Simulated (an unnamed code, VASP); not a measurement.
# TiH5 in VASP and in the unnamed code

```
Ti H
1.0
     0.00000    2.42828    2.42828
     2.42828    0.00000    2.42828
     2.42828    2.42828    0.00000
Ti H
1 5
Cartesian
  0.0000 0.0000 0.0000
  1.2141 1.2141 1.2141
  3.0393 3.0393 3.0393
  3.0393 1.8172 1.8172
  1.8172 3.0393 1.8172
  1.8172 1.8172 3.0393
```

Change from the starting cell: species swapped into the ZrCu5 type (F-43m, No. 216).

Alike in both runs: functional PBE; k mesh 14 × 14 × 14; occupations gaussian, width 0.1 eV; no spin polarisation.

The unnamed code relaxed the structure, and its values are those at the end. VASP's run is a single point on that final structure, the one shown.

|  | VASP | unnamed code |
| --- | --- | --- |
| version | VASP 6.6.1 | unnamed code |
| potentials or method | VASP PAW PBE potentials, release 64 (Ti_sv, H) | scalar-relativistic, plane waves, PAW |
| plane-wave cutoff (eV) | 500 | 420 |
| valence electrons in the cell | 17 | 17 |

|  | VASP | unnamed code | unnamed code less VASP |
| --- | --- | --- | --- |
| gap on the k mesh at the Fermi level (eV) | none | none | - |
| pressure (GPa) | -0.3 | 0.0 | +0.25 |

A gap of «none» marks a metal or a gap that the smearing closes.

Run times:

|  | VASP | unnamed code |
| --- | --- | --- |
| wall time | not given | 13 s |
| run on | 1 core | 1 thread |
| processor | Intel Xeon Platinum 8375C (Ice Lake) | Intel Xeon Platinum 8488C (Sapphire Rapids) |
| launch command | `mpirun -np 1 vasp_std > vasp.out` | `dft run input.yaml --threads 1 --pin off --max-ram 2560MiB --backend cpu --events-out ev --progress --plain --runs-dir out` |

Each time is that of a single run on a shared host, so it is rough. The unnamed code's time covers its whole relaxation, of 4 steps. The unnamed code was a development build. These times show the scale of the cost.
